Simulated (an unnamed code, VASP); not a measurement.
**Two plane-wave programs on K2S**

Contents of POSCAR:

```
K2S
1.0
    0.0000000000      3.6954997636      3.6954997636
    3.6954997636      0.0000000000      3.6954997636
    3.6954997636      3.6954997636      0.0000000000
K S
2 1
Direct
    0.2500000000      0.2500000000      0.2500000000
    0.7500000000      0.7500000000      0.7500000000
    0.0000000000      0.0000000000      0.0000000000
```

INCAR.step1

```
ALGO = Normal
EDIFF = 1E-5
ENCUT = 400
GGA = PE
GGA_COMPAT = False
ISIF = 2
ISMEAR = 0
LASPH = True
LREAL = False
LWAVE = True
NBANDS = 19
NELM = 120
PREC = Accurate
SIGMA = 0.05
```

The input INCAR.step2:

```
AEXX = 0.35
ALGO = Normal
EDIFF = 1E-6
ENCUT = 400
GGA = PE
GGA_COMPAT = False
HFSCREEN = 0.5
ISIF = 2
ISMEAR = 0
ISTART = 1
LASPH = True
LCHARG = True
LELF = True
LHFCALC = True
LREAL = False
LVHAR = True
LWAVE = False
NBANDS = 19
NELM = 120
PREC = Accurate
PRECFOCK = Normal
SIGMA = 0.05
```

Contents of KPOINTS:

```
k-points
0
Gamma
  4 4 4
```

Input for the unnamed code:

```yaml
crystal:
  lattice:
    - [0.0, 3.6954997636, 3.6954997636]
    - [3.6954997636, 0.0, 3.6954997636]
    - [3.6954997636, 3.6954997636, 0.0]
  atoms:
    - { symbol: K, position: [0.25, 0.25, 0.25] }
    - { symbol: K, position: [0.75, 0.75, 0.75] }
    - { symbol: S, position: [0.0, 0.0, 0.0] }
basis:
  ecutwfc: 420
  ecutrho_ratio: 4
kpoints:
  mp_grid: { grid: [4, 4, 4] }
hamiltonian:
  xc: { preset: hse06, exx: { coeff: 0.35, omega: 0.5 } }
scf:
  occupations: { method: gaussian, width: 0.05 }
  n_extra_bands: 10
output:
  forces: true
  stress: true
  eigenvalues: true
  populations: true
  dos: { projected: true, de: 0.02 }
  write_density: true
  write_potential: true
  elf: true
  volumetric_format: npy
```

Alike in both runs: task single point; functional PBE-based screened hybrid with a share of 0.35 of exact exchange and HFSCREEN = 0.5; k mesh 4 × 4 × 4; occupations gaussian, width 0.05 eV; no spin polarisation.

```csv
,VASP,unnamed code
version,VASP 6.6.1,unnamed code
potentials or method,"VASP PAW PBE potentials, release 64 (K_sv, S)","scalar-relativistic, plane waves, PAW"
plane-wave cutoff (eV),400,420
valence electrons in the cell,24,24
```

```tsv
	VASP	unnamed code	unnamed code less VASP
gap on the k mesh at the Fermi level (eV)	3.00	3.00	+0.002
least direct gap on the mesh (eV)	3.19	3.20	+0.007
pressure (GPa)	0.3	0.2	-0.06
```

VASP's potentials were made for PBE, not for PBE-based screened hybrid. The unnamed code's warnings: stress exchange threshold loose, stress scf threshold loose.

Run times:

|  | unnamed code | VASP |
| --- | --- | --- |
| wall time | 7.6 s | not given |
| run on | 4 threads | 1 core |
| processor | Arm Neoverse V2 | Intel Xeon 8259CL |
| launch command | `dft run input.yaml --threads 4 --pin off --max-ram 8192MiB --backend cpu --events-out ev --progress --plain --runs-dir out` | `mpirun -np 1 vasp_std > vasp.out` |

Each run was timed once on a host shared with other jobs, which can slow it. A run may also have computed things that aren't shown. The unnamed code was a development build.
